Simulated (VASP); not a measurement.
# AlNi (Cmmm) in VASP: settings compared, part 2 of 2

VASP 6.6.1.

## (3) Relaxation of cell and atoms, PBEsol+D3(BJ), collinear spin, ferromagnetic start

The input, INCAR:

```
PREC = Accurate ; ENCUT = 600
EDIFF = 1E-7 ; ISMEAR = -1
SIGMA = 0.05 ; LREAL = F
LASPH = T ; NELM = 150
ALGO = Fast ; ISIF = 3
LWAVE = F ; LCHARG = F
ISPIN = 2 ; MAGMOM = 1 0
LORBIT = 11 ; LMAXMIX = 4
GGA = PS ; IVDW = 12
IBRION = 2 ; NSW = 60
EDIFFG = -0.01
```

The input, KPOINTS:

```
Automatic mesh
0
Gamma
  10 10 9
```

The input, POSCAR:

```
AlNi
1.0
    1.9386940000     -1.9531901500      0.0000000000
    1.9386940000      1.9531901500      0.0000000000
    0.0000000000      0.0000000000      3.0994300413
Ni Al
1 1
Direct
    0.5000000000      0.5000000000      0.5000000000
    0.0000000000      0.0000000000      0.0000000000
```

Potentials or basis: VASP PAW PBE potentials, release 64 (Ni, Al).

On the command line:

```
cat potpaw_PBE.64/Ni/POTCAR potpaw_PBE.64/Al/POTCAR > POTCAR
mpirun -np 1 vasp_std > vasp.out
```

OUTCAR:

```text
PREC = Accurate
   ENCUT = 600
   EDIFF = 1E-7
   ISMEAR = -1
   LREAL = F
   LASPH = T
   NELM = 150
   ISIF = 3
   ISPIN = 2
   LORBIT = 11
   GGA = PS
   IVDW = 12
   IBRION = 2
   NSW = 60
   EDIFFG = -0.01
 IVDW          = 12

 ion  position               nearest neighbor table
   1  0.500  0.500  0.500-   2 2.48   2 2.48   2 2.48   2 2.48   2 2.49   2 2.49   2 2.49   2 2.49

   2  0.000  0.000  0.000-   1 2.48   1 2.48   1 2.48   1 2.48   1 2.49   1 2.49   1 2.49   1 2.49

  LATTYP: Found a base centered orthorhombic cell.
 ALAT       =     3.8773880000
 B/A-ratio  =     1.0074772759
 C/A-ratio  =     0.7993603017

  Lattice vectors:

 A1 = (   1.9386940000,  -1.9531901500,   0.0000000000)
 A2 = (   1.9386940000,   1.9531901500,   0.0000000000)
 A3 = (   0.0000000000,   0.0000000000,   3.0994300413)

Analysis of symmetry for initial positions (statically):
=====================================================================
 Subroutine PRICEL returns:
 Original cell was already a primitive cell.

 Routine SETGRP: Setting up the symmetry group for a
 base centered orthorhombic supercell.

 Subroutine GETGRP returns: Found  8 space group operations
 (whereof  8 operations were pure point group operations)
 out of a pool of  8 trial point group operations.

The static configuration has the point symmetry D_2h.

Analysis of symmetry for dynamics (positions and initial velocities):
=====================================================================
 Subroutine PRICEL returns:
 Original cell was already a primitive cell.

 Routine SETGRP: Setting up the symmetry group for a
 base centered orthorhombic supercell.

 Subroutine GETGRP returns: Found  8 space group operations
 (whereof  8 operations were pure point group operations)
 out of a pool of  8 trial point group operations.

The dynamic configuration has the point symmetry D_2h.

Analysis of structural, dynamic, and magnetic symmetry:
=====================================================================
 Subroutine PRICEL returns:
 Original cell was already a primitive cell.

 Routine SETGRP: Setting up the symmetry group for a
 base centered orthorhombic supercell.

 Subroutine GETGRP returns: Found  8 space group operations
 (whereof  8 operations were pure point group operations)
 out of a pool of  8 trial point group operations.

The overall configuration has the point symmetry D_2h.

 Subroutine INISYM returns: Found  8 space group operations
 (whereof  8 operations are pure point group operations),
 and found     1 'primitive' translations

----------------------------------------------------------------------------------------

                                     Primitive cell

  volume of cell :      23.4728

  direct lattice vectors                    reciprocal lattice vectors
     1.938694000 -1.953190150  0.000000000     0.257905580 -0.255991461  0.000000000
     1.938694000  1.953190150  0.000000000     0.257905580  0.255991461  0.000000000
     0.000000000  0.000000000  3.099430041     0.000000000  0.000000000  0.322639965

  length of vectors
     2.751996764  2.751996764  3.099430041     0.363382603  0.363382603  0.322639965

  position of ions in fractional coordinates (direct lattice)
     0.500000000  0.500000000  0.500000000
     0.000000000  0.000000000  0.000000000

  ion indices of the primitive-cell ions
   primitive index   ion index
                 1           1
                 2           2

----------------------------------------------------------------------------------------

 KPOINTS: Automatic mesh

[... 70 lines left out ...]
   NSW    =     60    number of steps for IOM
   IBRION =      2    ionic relax: 0-MD 1-quasi-New 2-CG
   NFREE  =      1    steps in history (QN), initial steepest desc. (CG)
   ISIF   =      3    stress and relaxation
   ISYM   =      2    0-nonsym 1-usesym 2-fastsym
   POTIM  = 0.5000    time-step for ionic-motion
   TEBEG  =    0.0;   TEEND  =   0.0 temperature during run
   PSTRESS=    0.0 pullay stress
   NELECT =      13.0000    total number of electrons
   NUPDOWN=      -1.0000    fix difference up-down
   EMIN   =  10.00;   EMAX   =-10.00  energy-range for DOS
   EFERMI =   0.00;   METHOD = LEGACY
   ISMEAR =    -1;   SIGMA  =   0.05  broadening in eV -4-tet -1-fermi 0-gaus
   EFERMI_NEDOS =   21; number of points for ismear=-14 and -15
   IALGO  =     68    algorithm
   IMIX   =      4    mixing-type and parameters
     AMIX     =   0.40;   BMIX     =  1.00
     AMIX_MAG =   1.60;   BMIX_MAG =  1.00
  volume/ion in A,a.u.               =      11.74        79.20
  Fermi-wavevector in a.u.,A,eV,Ry     =   1.344417  2.540580 24.591955  1.807458
  Thomas-Fermi vector in A             =   2.472413
   LORBIT       =     11    0 simple, 1 ext, 2 COOP (PROOUT), +10 PAW based schemes
   GGA     = PS    functional components
   LHFCALC =     F    Hartree Fock is set to
   AEXX    =    0.0000 exact exchange contribution
   IVDW    =    12    specifies the selected vdW correction
   LEPSILON=     F    determine dielectric tensor
   LRPA    =     F    only Hartree local field effects (RPA)
 conjugate gradient relaxation of ions
 spin polarized calculation
 RMM-DIIS sequential band-by-band and
  energy-cutoff  :      600.00
  volume of cell :       23.47
 maximum number of plane-waves:       805
 NGX is ok and might be reduce to    24

--------------------------------------- Ionic step        1  -------------------------------------------

 number of electron      13.0000001 magnetization       0.0026730

 number of electron      13.0000001 magnetization      -0.0002709

 Free energy of the ion-electron system (eV)
  ---------------------------------------------------
  ext. energy  EPLUGINS =         0.00000000
  ---------------------------------------------------
  free energy    TOTEN  =       -11.54592711 eV

  energy without entropy =      -11.53856040  energy(sigma->0) =      -11.54224375

------------------------ aborting loop because EDIFF is reached ----------------------------------------

 Edisp (eV)   -0.83105

 E8    (eV) :    -0.5525
[... 109 lines left out ...]
  FREE ENERGIE OF THE ION-ELECTRON SYSTEM (eV)
  ---------------------------------------------------
  free  energy   TOTEN  =       -12.4008792248 eV

  energy  without entropy=      -12.3938426715  energy(sigma->0) =      -12.39736095

[... ionic steps 4 to 10 ...]

--------------------------------------- Ionic step       11  -------------------------------------------

 number of electron      12.9999998 magnetization      -0.0000005

 number of electron      12.9999998 magnetization       0.0000005
[... 81 lines left out ...]
 number of electron      12.9999998 magnetization      -0.0000000

 number of electron      12.9999998 magnetization       0.0000000

 Free energy of the ion-electron system (eV)
  ---------------------------------------------------
  ext. energy  EPLUGINS =         0.00000000
  ---------------------------------------------------
  free energy    TOTEN  =       -11.57576436 eV

  energy without entropy =      -11.56964485  energy(sigma->0) =      -11.57270460

 E-fermi :  10.6373     XC(G=0): -12.4201

 val. band max:       10.6359877570   @ k =   0.3000   0.3000   0.4444
 cond. band min:      10.6904910618   @ k =   0.3000   0.0000   0.3333
 fundamental gap:      0.0545033048
 Fermi energy:        10.6372909706

 spin component 1

 k-point     1 :       0.0000    0.0000    0.0000
  band No.  band energies     occupation
      1      -0.9202      1.00000
      2       7.0969      1.00000
      3       7.1025      1.00000
      4       8.9396      1.00000
      5       8.9408      1.00000
      6       8.9458      1.00000
      7      16.3020      0.00000
      8      16.3215      0.00000
      9      16.3243      0.00000
     10      18.9066      0.00000
     11      18.9139      0.00000
[... 310 lines left out ...]
  band No.  band energies     occupation
      1       3.4252      1.00000
      2       6.0042      1.00000
      3       7.5454      1.00000
      4       8.0356      1.00000
      5       8.3552      1.00000
      6       8.5641      1.00000
      7      10.1687      0.99991
      8      13.5307      0.00000
      9      16.2577      0.00000
     10      21.4878      0.00000
     11      23.3290      0.00000

 [... further k-points ...]

 spin component 2

 k-point     1 :       0.0000    0.0000    0.0000
  band No.  band energies     occupation
      1      -0.9202      1.00000
      2       7.0969      1.00000
      3       7.1025      1.00000
      4       8.9396      1.00000
      5       8.9408      1.00000
      6       8.9458      1.00000
      7      16.3020      0.00000
      8      16.3215      0.00000
      9      16.3243      0.00000
     10      18.9066      0.00000
     11      18.9139      0.00000
[... 355 lines left out ...]
  FREE ENERGIE OF THE ION-ELECTRON SYSTEM (eV)
  ---------------------------------------------------
  free  energy   TOTEN  =       -12.4350445190 eV

  energy  without entropy=      -12.4289250046  energy(sigma->0) =      -12.43198476

 reached required accuracy - stopping structural energy minimisation

 total charge

# of ion       s       p       d       tot
------------------------------------------
    1        0.503   0.567   8.504   9.573
    2        0.388   0.436   0.000   0.824
--------------------------------------------------
tot          0.891   1.002   8.504  10.397

 magnetization (x)

# of ion       s       p       d       tot
------------------------------------------
    1       -0.000  -0.000  -0.000  -0.000
    2        0.000  -0.000   0.000  -0.000
--------------------------------------------------
tot         -0.000  -0.000  -0.000  -0.000
```

It took 6.6 min on 1 thread of Intel Xeon Platinum 8488C (Sapphire Rapids), shared host; peak memory 0.26 GiB.

What came out:

```
Free energy                                           : -12.4350 eV
Relaxed volume                                        : 11.35 Å³/atom
Relaxed cell                                          : a = 2.831 Å, b = 2.831 Å, c = 2.833 Å, α = 90.00°, β = 90.00°, γ = 90.02°
Space group after relaxing (to 0.1 Å)                 : Pm-3m (No. 221)
Energy gained by relaxing                             : 29.0 meV/atom
Ionic steps                                           : 13
Pressure after relaxing                               : 0.0 GPa
Net moment                                            : 0.00 μB per cell
Valence electrons inside the program's atomic spheres : Ni 9.57; Al 0.82
Dispersion energy per atom                            : -0.430 eV
```

Stress tensor (GPa, compression positive):
```
 0.07  0.00  0.00
 0.00 -0.05  0.00
 0.00  0.00 -0.08
```

Step by step:
```tsv
step	energy change (eV)	largest force (eV/Å)	pressure (GPa)	volume (Å³)
1	0.0000	0.0000	-5.06	23.47
2	-0.0219	0.0000	4.60	22.23
3	-0.0239	0.0000	2.33	22.49
4	-0.0421	0.0000	1.85	22.53
5	-0.0554	0.0000	1.30	22.56
6	-0.0564	0.0000	1.14	22.56
7	-0.0566	0.0000	1.15	22.56
8	-0.0568	0.0000	-1.78	22.91
9	-0.0579	0.0000	-0.32	22.75
10	-0.0579	0.0000	-0.49	22.75
11	-0.0580	0.0000	0.22	22.68
12	-0.0581	0.0000	-0.09	22.71
13	-0.0581	0.0000	-0.02	22.71
```

Final structure:
```
CELL_PARAMETERS angstrom
2.00149 -2.00235 0.00000
2.00149 2.00235 0.00000
0.00000 0.00000 2.83270
ATOMIC_POSITIONS crystal
Ni 0.50000 0.50000 0.50000
Al 0.00000 0.00000 0.00000
```

Caveat: the moments typed at the start vanished in this run; the PAW data sets were made with another functional, which shifts forces and pressure a little.

## (4) Relaxation of cell and atoms, PBEsol, collinear spin, ferromagnetic start

The input, INCAR:

```
SYSTEM = AlNi
PREC     = Accurate       ! precision mode
ENCUT    = 600            ! plane-wave cutoff, eV
EDIFF    = 1E-6           ! SCF threshold, eV
ISMEAR   = -1             ! smearing method
SIGMA    = 0.05           ! smearing width, eV
LREAL    = .False.        ! projectors in reciprocal space
LASPH    = .True.         ! aspherical terms in the spheres
NELM     = 150            ! most SCF steps
ALGO     = Normal         ! electronic algorithm
ISIF     = 3              ! what is computed and relaxed
LWAVE    = .False.        ! write WAVECAR
LCHARG   = .False.        ! write CHGCAR
ISPIN    = 2              ! spin polarisation
MAGMOM   = 1 0            ! initial moments
LORBIT   = 11             ! projections on sites
LMAXMIX  = 4              ! l up to which the mixer works
GGA      = PS             ! functional
IBRION   = 2              ! ionic algorithm
NSW      = 80             ! ionic steps
EDIFFG   = -0.005         ! ionic threshold
```

The input, KPOINTS:

```
Automatic mesh
0
Gamma
  10 10 9
  0 0 0
```

POSCAR is that of step 3.

On the command line:

```
cat potpaw_PBE.64/Ni/POTCAR potpaw_PBE.64/Al/POTCAR > POTCAR
mpirun -np 1 vasp_std > vasp.out
```

It took 3.1 min on 1 thread of AMD EPYC 9R45 (Zen 5), shared host; peak memory 0.2 GiB.

It converged, with:

- Free energy: -11.5894 eV
- Relaxed volume: 11.73 Å³/atom
- Relaxed cell: a = 2.860 Å, b = 2.860 Å, c = 2.868 Å, α = 90.00°, β = 90.00°, γ = 90.00°
- Space group after relaxing (to 0.1 Å): Pm-3m (No. 221)
- Energy gained by relaxing: 21.8 meV/atom
- Ionic steps: 8
- Pressure after relaxing: 0.0 GPa
- Net moment: 0.00 μB per cell
- Valence electrons inside the program's atomic spheres: Ni 9.51; Al 0.81

Step by step:
```csv
step,energy change (eV),largest force (eV/Å),pressure (GPa),volume (Å³)
1,0.0000,0.0000,0.78,23.47
2,-0.0167,0.0000,-0.98,23.66
3,-0.0316,0.0000,-3.73,24.03
4,-0.0408,0.0000,-1.41,23.68
5,-0.0426,0.0000,-0.20,23.50
6,-0.0427,0.0000,0.12,23.44
7,-0.0433,0.0000,0.08,23.45
8,-0.0435,0.0000,0.01,23.46
```

Final structure:
```yaml
crystal:
  lattice:
    - [2.02225, -2.02237, 0.00000]
    - [2.02225, 2.02237, 0.00000]
    - [0.00000, 0.00000, 2.86768]
  atoms:
    - { symbol: Ni, position: [0.50000, 0.50000, 0.50000] }
    - { symbol: Al, position: [0.00000, 0.00000, 0.00000] }
```

Levels at points of the mesh, in eV from the Fermi level:
Spin up:
```csv
k point,band 2,band 3,band 4,band 5,band 6,band 7,band 8,band 9,band 10,band 11
"(0.00, 0.00, 0.00)",-3.37,-3.37,-1.63,-1.63,-1.62,5.47,5.57,5.57,8.15,8.18
"(0.50, 0.00, 0.00)",-6.93,-2.88,-2.36,-2.34,-1.53,-0.69,8.28,9.99,10.08,11.01
"(0.50, 0.50, 0.00)",-3.50,-2.96,-2.96,-2.18,-2.18,-1.07,1.47,2.57,12.42,15.20
```
Spin down:
| k point | band 3 | band 4 | band 5 | band 6 | band 7 | band 8 | band 9 | band 10 |
| --- | --- | --- | --- | --- | --- | --- | --- | --- |
| (0.00, 0.00, 0.00) | -3.37 | -1.63 | -1.63 | -1.62 | 5.47 | 5.57 | 5.57 | 8.15 |
| (0.50, 0.00, 0.00) | -2.88 | -2.36 | -2.34 | -1.53 | -0.69 | 8.28 | 9.99 | 10.08 |
| (0.50, 0.50, 0.00) | -2.96 | -2.96 | -2.18 | -2.18 | -1.07 | 1.47 | 2.57 | 12.42 |

Caveat: the moments typed at the start vanished in this run; the PAW data sets were made with another functional, which shifts forces and pressure a little.

## (5) Relaxation of cell and atoms, PBEsol, collinear spin, ferromagnetic start, target pressure 5 GPa, at which the enthalpy is minimised

The input, INCAR:

```
SYSTEM = AlNi
ALGO = Normal
EDIFF = 1E-6
EDIFFG = -0.005
ENCUT = 600
GGA = PS
IBRION = 2
ISIF = 3
ISMEAR = -1
ISPIN = 2
LASPH = .TRUE.
LCHARG = .FALSE.
LMAXMIX = 4
LORBIT = 11
LREAL = .FALSE.
LWAVE = .FALSE.
MAGMOM = 1 0
NELM = 150
NSW = 80
PREC = Accurate
PSTRESS = 50.0
SIGMA = 0.05
```

The input, KPOINTS:

```
k-points
0
G
  10 10 9
  0 0 0
```

POSCAR is that of step 4.

On the command line:

```
cat potpaw_PBE.64/Ni/POTCAR potpaw_PBE.64/Al/POTCAR > POTCAR
mpirun -np 1 vasp_std > vasp.out
```

It took 4.7 min on 1 thread of AMD EPYC 9R45 (Zen 5), shared host; peak memory 0.2 GiB.

It converged, with:

```yaml
Free_energy: -11.5798 eV
Relaxed_volume: 11.41 Å³/atom
Relaxed_cell: a = 2.837 Å, b = 2.837 Å, c = 2.836 Å, α = 90.00°, β = 90.00°, γ = 90.00°
Space_group_after_relaxing_to_0.1_Å: Pm-3m (No. 221)
Energy_change_on_relaxing_the_run_minimises_the_enthalpy: -16.9 meV/atom
Ionic_steps: 15
Pressure_after_relaxing: 5.0 GPa
Net_moment: 0.00 μB per cell
Valence_electrons_inside_the_program's_atomic_spheres: Ni 9.56; Al 0.82
```

Step by step:
```csv
step,energy change (eV),largest force (eV/Å),pressure (GPa),volume (Å³)
1,0.0000,0.0000,0.78,23.47
2,0.0122,0.0000,9.10,22.43
3,0.0067,0.0000,7.69,22.58
4,-0.0144,0.0000,6.92,22.64
5,-0.0276,0.0000,6.24,22.69
6,-0.0283,0.0000,6.16,22.69
7,-0.0283,0.0000,6.27,22.69
8,-0.0400,0.0000,2.90,23.07
9,-0.0352,0.0000,4.57,22.88
10,-0.0333,0.0000,5.16,22.81
11,-0.0339,0.0000,5.00,22.82
12,-0.0339,0.0000,5.01,22.82
13,-0.0339,0.0000,4.97,22.83
14,-0.0340,0.0000,4.92,22.83
15,-0.0339,0.0000,4.96,22.82
```

Final structure:
```xyz
2
Lattice="2.0057 -2.0058 0.0000 2.0057 2.0058 0.0000 0.0000 0.0000 2.8363" Properties=species:S:1:pos:R:3 pbc="T T T"
Ni    2.0057    0.0000    1.4182
Al    2.0057   -2.0058    0.0000
```

Levels at points of the mesh, in eV from the Fermi level:
Spin up:
```tsv
k point	band 2	band 3	band 4	band 5	band 6	band 7	band 8	band 9	band 10	band 11
(0.00, 0.00, 0.00)	-3.51	-3.51	-1.69	-1.69	-1.68	5.65	5.65	5.66	8.25	8.26
(0.50, 0.00, 0.00)	-7.09	-3.00	-2.44	-2.43	-1.59	-0.72	8.31	10.18	10.18	11.33
(0.50, 0.50, 0.00)	-3.64	-3.05	-3.05	-2.26	-2.26	-1.12	1.50	2.68	12.77	15.46
```
Spin down:
```
           k point  band 4  band 5  band 6  band 7  band 8  band 9
(0.00, 0.00, 0.00)   -1.69   -1.69   -1.68    5.65    5.65    5.66
(0.50, 0.00, 0.00)   -2.44   -2.43   -1.59   -0.72    8.31   10.18
(0.50, 0.50, 0.00)   -3.05   -2.26   -2.26   -1.12    1.50    2.68
```

Caveat: the cell is relaxed towards a set pressure, so the run minimises the enthalpy, not the energy; the moments typed at the start vanished in this run; the PAW data sets were made with another functional, which shifts forces and pressure a little.

## (6) Summary

| level | cell | gap on the mesh (eV) | pressure (GPa) | moment (μB) | relaxed volume (Å³/atom) |
| --- | --- | --- | --- | --- | --- |
| PBEsol | relaxed | none | 0.0 | 0.00 | 11.73 |
| PBEsol+D3(BJ) | relaxed | none | 0.0 | 0.00 | 11.35 |
| PBEsol | relaxed to 5 GPa | none | 5.0 | 0.00 | - |

Alike in all rows: task relaxation of cell and atoms; potentials or basis VASP PAW PBE potentials, release 64 (Ni, Al); spin collinear, ferromagnetic start; k mesh 10 × 10 × 9; cutoff (eV) 600; smearing fermi-dirac 0.05 eV.

Caveats: the moments typed at the start vanished in this run; the PAW data sets were made with another functional, which shifts forces and pressure a little; the cell is relaxed towards a set pressure, so the run minimises the enthalpy, not the energy (at least some runs).

Absolute energies hang on the potentials; compare differences alone.

The gap in the log of VASP goes by the Fermi energy; the results here count the filled bands.